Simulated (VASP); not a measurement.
# YN (Fm-3m) in VASP: further runs

Aim: see how the results for YN move with the level of theory and the settings. Levels: RPBE+D3(BJ), PBEsol+D3(BJ), PBE. Tasks: single point.

Everything below comes from runs of VASP 6.6.1. Logs are shortened: lines on timing, memory, paths and dates and some standing lists are left out, and cuts for length are marked.

## 1. The cell of the first run

Symmetry: Fm-3m, No. 225, cubic system. Conventional cell: a = 4.691 Å, b = 4.691 Å, c = 4.691 Å, α = 90.00°, β = 90.00°, γ = 90.00°. Within 3.1 Å of Y (site symmetry m-3m) lie 6 N at 2.35 Å. N (site symmetry m-3m) has 6 Y at 2.35 Å within 3.1 Å.

## 2. Single point, RPBE+D3(BJ)

The input, INCAR:

```
SYSTEM = YN
PREC     = Accurate       ! precision mode
ENCUT    = 600            ! plane-wave cutoff, eV
EDIFF    = 1E-6           ! SCF threshold, eV
ISMEAR   = -1             ! smearing method
SIGMA    = 0.05           ! smearing width, eV
LREAL    = .FALSE.        ! projectors in reciprocal space
LASPH    = .TRUE.         ! aspherical terms in the spheres
NELM     = 120            ! most SCF steps
ALGO     = Normal         ! electronic algorithm
ISIF     = 2              ! what is computed and relaxed
LWAVE    = .FALSE.        ! write WAVECAR
LCHARG   = .FALSE.        ! write CHGCAR
GGA      = RP             ! functional
IVDW     = 12             ! dispersion correction
NBANDS   = 15             ! bands
GGA_COMPAT= .FALSE.
```

The input, KPOINTS:

```
regular mesh
0
G
  9 9 9
  0 0 0
```

The input, POSCAR:

```
YN
1.0
    0.0000000000      2.3453900927      2.3453900927
    2.3453900927      0.0000000000      2.3453900927
    2.3453900927      2.3453900927      0.0000000000
Y N
1 1
Direct
    0.0000000000      0.0000000000      0.0000000000
    0.5000000000      0.5000000000      0.5000000000
```

Potentials or basis: VASP PAW PBE potentials, release 64 (Y_sv, N).

Run with:

```sh
> cat potpaw_PBE.64/Y_sv/POTCAR potpaw_PBE.64/N/POTCAR > POTCAR
> mpirun -np 1 vasp_std > vasp.out
```

OUTCAR:

```text
SYSTEM = YN
   PREC = Accurate
   ENCUT = 600
   EDIFF = 1E-6
   ISMEAR = -1
   LREAL = .FALSE.
   LASPH = .TRUE.
   NELM = 120
   ISIF = 2
   GGA = RP
   IVDW = 12
 IVDW          = 12

 ion  position               nearest neighbor table
   1  0.000  0.000  0.000-   2 2.35   2 2.35   2 2.35   2 2.35   2 2.35   2 2.35
   2  0.500  0.500  0.500-   1 2.35   1 2.35   1 2.35   1 2.35   1 2.35   1 2.35

  LATTYP: Found a face centered cubic cell.
 ALAT       =     4.6907801854

  Lattice vectors:

 A1 = (   0.0000000000,   2.3453900927,   2.3453900927)
 A2 = (   2.3453900927,   0.0000000000,   2.3453900927)
 A3 = (   2.3453900927,   2.3453900927,   0.0000000000)

Analysis of symmetry for initial positions (statically):
=====================================================================
 Subroutine PRICEL returns:
 Original cell was already a primitive cell.

 Routine SETGRP: Setting up the symmetry group for a
 face centered cubic supercell.

 Subroutine GETGRP returns: Found 48 space group operations
 (whereof 48 operations were pure point group operations)
 out of a pool of 48 trial point group operations.

The static configuration has the point symmetry O_h .

Analysis of symmetry for dynamics (positions and initial velocities):
=====================================================================
 Subroutine PRICEL returns:
 Original cell was already a primitive cell.

 Routine SETGRP: Setting up the symmetry group for a
 face centered cubic supercell.

 Subroutine GETGRP returns: Found 48 space group operations
 (whereof 48 operations were pure point group operations)
 out of a pool of 48 trial point group operations.

The dynamic configuration has the point symmetry O_h .

 Subroutine INISYM returns: Found 48 space group operations
 (whereof 48 operations are pure point group operations),
 and found     1 'primitive' translations

----------------------------------------------------------------------------------------

                                     Primitive cell

  volume of cell :      25.8033

  direct lattice vectors                    reciprocal lattice vectors
     0.000000000  2.345390093  2.345390093    -0.213184153  0.213184153  0.213184153
     2.345390093  0.000000000  2.345390093     0.213184153 -0.213184153  0.213184153
     2.345390093  2.345390093  0.000000000     0.213184153  0.213184153 -0.213184153

  length of vectors
     3.316882478  3.316882478  3.316882478     0.369245784  0.369245784  0.369245784

  position of ions in fractional coordinates (direct lattice)
     0.000000000  0.000000000  0.000000000
     0.500000000  0.500000000  0.500000000

  ion indices of the primitive-cell ions
   primitive index   ion index
                 1           1
                 2           2

----------------------------------------------------------------------------------------

 KPOINTS: regular mesh

Automatic generation of k-mesh.
 Grid dimensions read from file:
 generate k-points for:    9    9    9

 Generating k-lattice:

  Cartesian coordinates                     Fractional coordinates (reciprocal lattice)
    -0.023687128  0.023687128  0.023687128     0.111111111  0.000000000  0.000000000
     0.023687128 -0.023687128  0.023687128     0.000000000  0.111111111  0.000000000
     0.023687128  0.023687128 -0.023687128     0.000000000  0.000000000  0.111111111

  Length of vectors
     0.041027309  0.041027309  0.041027309

  Shift w.r.t. Gamma in fractional coordinates (k-lattice)
     0.000000000  0.000000000  0.000000000

 Subroutine IBZKPT returns following result:
 ===========================================

 Found     35 irreducible k-points:

 Following reciprocal coordinates:
            Coordinates               Weight
  0.000000  0.000000  0.000000      1.000000
  0.111111  0.000000  0.000000      8.000000
  0.222222  0.000000  0.000000      8.000000
  0.333333  0.000000  0.000000      8.000000
  0.444444  0.000000  0.000000      8.000000
  0.111111  0.111111  0.000000      6.000000
[... 16 lines left out ...]
 -0.333333  0.333333  0.000000     12.000000
  0.444444  0.444444  0.000000      6.000000
 [... further k-points ...]
   k-points           NKPTS =     35   k-points in BZ     NKDIM =     35   number of bands    NBANDS=     15
   number of dos      NEDOS =    301   number of ions     NIONS =      2
   total plane-waves  NPLWV =  21952
   dimension x,y,z NGX =    28 NGY =   28 NGZ =   28
   dimension x,y,z NGXF=    56 NGYF=   56 NGZF=   56
   ions per type =               1   1
   NGX,Y,Z   is equivalent  to a cutoff of  14.03, 14.03, 14.03 a.u.
   NGXF,Y,Z  is equivalent  to a cutoff of  28.07, 28.07, 28.07 a.u.
 SYSTEM =  YN
   PREC   = accura    normal or accurate (medium, high low for compatibility)
   ISTART =      0    job   : 0-new  1-cont  2-samecut
   ICHARG =      2    charge: 1-file 2-atom 10-const
   ISPIN  =      1    spin polarized calculation?
   LNONCOLLINEAR =      F non collinear calculations
   LSORBIT =      F    spin-orbit coupling
   LASPH  =      T    aspherical Exc in radial PAW
   ENCUT  =  600.0 eV  44.10 Ry    6.64 a.u.   6.62  6.62  6.62*2*pi/ulx,y,z
   NELM   =    120;   NELMIN=  2; NELMDL= -5     # of ELM steps
   EDIFF  = 0.1E-05   stopping-criterion for ELM
   LREAL  =      F    real-space projection
   EDIFFG = 0.1E-04   stopping-criterion for IOM
   NSW    =      0    number of steps for IOM
   IBRION =     -1    ionic relax: 0-MD 1-quasi-New 2-CG
   NFREE  =      0    steps in history (QN), initial steepest desc. (CG)
   ISIF   =      2    stress and relaxation
   ISYM   =      2    0-nonsym 1-usesym 2-fastsym
   POTIM  = 0.5000    time-step for ionic-motion
   TEBEG  =    0.0;   TEEND  =   0.0 temperature during run
   PSTRESS=    0.0 pullay stress
   NELECT =      16.0000    total number of electrons
   NUPDOWN=      -1.0000    fix difference up-down
   EMIN   =  10.00;   EMAX   =-10.00  energy-range for DOS
   EFERMI =   0.00;   METHOD = LEGACY
   ISMEAR =    -1;   SIGMA  =   0.05  broadening in eV -4-tet -1-fermi 0-gaus
   EFERMI_NEDOS =   21; number of points for ismear=-14 and -15
   IALGO  =     38    algorithm
   IMIX   =      4    mixing-type and parameters
     AMIX     =   0.40;   BMIX     =  1.00
     AMIX_MAG =   1.60;   BMIX_MAG =  1.00
  volume/ion in A,a.u.               =      12.90        87.06
  Fermi-wavevector in a.u.,A,eV,Ry     =   1.396014  2.638084 26.515779  1.948855
  Thomas-Fermi vector in A             =   2.519410
   LORBIT       =      0    0 simple, 1 ext, 2 COOP (PROOUT), +10 PAW based schemes
   GGA     = RP    functional components
   LHFCALC =     F    Hartree Fock is set to
   AEXX    =    0.0000 exact exchange contribution
   IVDW    =    12    specifies the selected vdW correction
   LEPSILON=     F    determine dielectric tensor
   LRPA    =     F    only Hartree local field effects (RPA)
 non-spin polarized calculation
  energy-cutoff  :      600.00
  volume of cell :       25.80
 maximum number of plane-waves:       889
   NGX = 13   NGY = 13   NGZ = 13

 number of electron      15.9999999 magnetization

 Free energy of the ion-electron system (eV)
  ---------------------------------------------------
  ext. energy  EPLUGINS =         0.00000000
  ---------------------------------------------------
  free energy    TOTEN  =       -17.01817516 eV

  energy without entropy =      -17.01729672  energy(sigma->0) =      -17.01773594

 E-fermi :   5.0493     XC(G=0): -11.7404

 val. band max:        5.0466643913   @ k =   0.0000   0.0000   0.0000
 cond. band min:       5.1000632472   @ k =   0.4444   0.4444   0.0000
 fundamental gap:      0.0533988560
 Fermi energy:         5.0493237190

 k-point     1 :       0.0000    0.0000    0.0000
  band No.  band energies     occupation
      1     -35.3224      2.00000
      2     -14.8295      2.00000
      3     -14.8295      2.00000
      4     -14.8295      2.00000
      5      -8.2431      2.00000
      6       5.0467      1.02659
      7       5.0467      1.02659
      8       5.0467      1.02659
      9       8.3999      0.00000
     10       8.3999      0.00000
     11       8.3999      0.00000
     12      10.4636      0.00000
     13      10.6742      0.00000
     14      10.6742      0.00000
     15      16.3326      0.00000

 k-point     2 :       0.1111    0.0000    0.0000
  band No.  band energies     occupation
      1     -35.2987      2.00000
      2     -15.0785      2.00000
      3     -14.8431      2.00000
      4     -14.8431      2.00000
      5      -7.9386      2.00000
      6       4.2747      2.00000
      7       4.5645      1.99988
      8       4.5645      1.99988
      9       8.5180      0.00000
     10       8.7438      0.00000
     11       8.7438      0.00000
     12      11.1478      0.00000
     13      11.4043      0.00000
     14      11.4043      0.00000
     15      17.2510      0.00000

 k-point     3 :       0.2222    0.0000    0.0000
  band No.  band energies     occupation
      1     -35.2383      2.00000
      2     -15.6376      2.00000
      3     -14.8772      2.00000
      4     -14.8772      2.00000
      5      -7.2252      2.00000
      6       2.8208      2.00000
      7       3.6637      2.00000
      8       3.6637      2.00000
      9       8.8896      0.00000
     10       9.6488      0.00000
     11       9.6488      0.00000
     12      12.5407      0.00000
     13      13.0711      0.00000
     14      13.0711      0.00000
     15      19.3457      0.00000
[... 343 lines left out ...]
 k-point    23 :      -0.3333    0.3333    0.0000
  band No.  band energies     occupation
      1     -35.0668      2.00000
      2     -15.9677      2.00000
      3     -15.7403      2.00000
      4     -15.1035      2.00000
      5      -6.8803      2.00000
      6       2.1236      2.00000
      7       3.1610      2.00000
      8       3.5803      2.00000
      9       8.9608      0.00000
     10      11.2297      0.00000
     11      12.2534      0.00000
     12      13.8271      0.00000
     13      15.9182      0.00000
     14      18.9727      0.00000
     15      19.6344      0.00000

 k-point    24 :       0.4444    0.4444    0.0000
  band No.  band energies     occupation
      1     -35.0600      2.00000
      2     -16.0768      2.00000
      3     -15.3009      2.00000
      4     -15.3009      2.00000
      5      -7.8472      2.00000
      6       3.6522      2.00000
      7       4.7603      1.99384
      8       4.7603      1.99384
      9       5.1001      0.53209
     10      12.6219      0.00000
     11      13.4957      0.00000
     12      13.9135      0.00000
     13      13.9135      0.00000
     14      16.4951      0.00000
     15      18.7248      0.00000

 [... further k-points ...]

------------------------ aborting loop because EDIFF is reached ----------------------------------------

 Edisp (eV)   -4.57700

 E8    (eV) :    -3.2338

  FORCE on cell =-STRESS in cart. coord.  units (eV):
  Direction    XX          YY          ZZ          XY          YZ          ZX
  --------------------------------------------------------------------------------------
  -------------------------------------------------------------------------------------
  Total      -0.05973    -0.05973    -0.05973     0.00000     0.00000     0.00000
  in kB      -3.70904    -3.70904    -3.70904     0.00000     0.00000     0.00000
  external pressure =       -3.71 kB  Pullay stress =        0.00 kB

 VOLUME and BASIS-vectors are now :
 -----------------------------------------------------------------------------
  energy-cutoff  :      600.00
  volume of cell :       25.80
      direct lattice vectors                 reciprocal lattice vectors
     0.000000000  2.345390093  2.345390093    -0.213184153  0.213184153  0.213184153
     2.345390093  0.000000000  2.345390093     0.213184153 -0.213184153  0.213184153
     2.345390093  2.345390093  0.000000000     0.213184153  0.213184153 -0.213184153

 POSITION                                       TOTAL-FORCE (eV/Angst)
 -----------------------------------------------------------------------------------
      0.00000      0.00000      0.00000         0.000000      0.000000     -0.000000
      2.34539      2.34539      2.34539        -0.000000     -0.000000      0.000000
 -----------------------------------------------------------------------------------
    total drift:                                0.000000      0.000000      0.000000

  FREE ENERGIE OF THE ION-ELECTRON SYSTEM (eV)
  ---------------------------------------------------
  free  energy   TOTEN  =       -21.5951786002 eV

  energy  without entropy=      -21.5943001607  energy(sigma->0) =      -21.59473938
```

Run time: 11 s. Hardware: 1 thread of Intel Xeon 6975P-C (Granite Rapids), shared host; peak memory 0.19 GiB.

What came out:

| Quantity | Value |
| --- | --- |
| Free energy | -21.5952 eV |
| Pressure | -0.4 GPa |
| Band gap on the k mesh | 0.05 eV, indirect (least direct gap 0.34 eV) |
| Dispersion energy per atom | -2.288 eV |

Levels at points of the mesh, in eV from the valence-band top:
| k point | band 5 | band 6 | band 7 | band 8 | band 9 | band 10 | band 11 | band 12 |
| --- | --- | --- | --- | --- | --- | --- | --- | --- |
| (0.00, 0.00, 0.00) | -13.29 | 0.00 | 0.00 | 0.00 | 3.35 | 3.35 | 3.35 | 5.42 |

Caveat: the PAW data sets were made with another functional, which shifts forces and pressure a little. A k mesh can miss the band edges.

(Continued in part 2 of 2.)
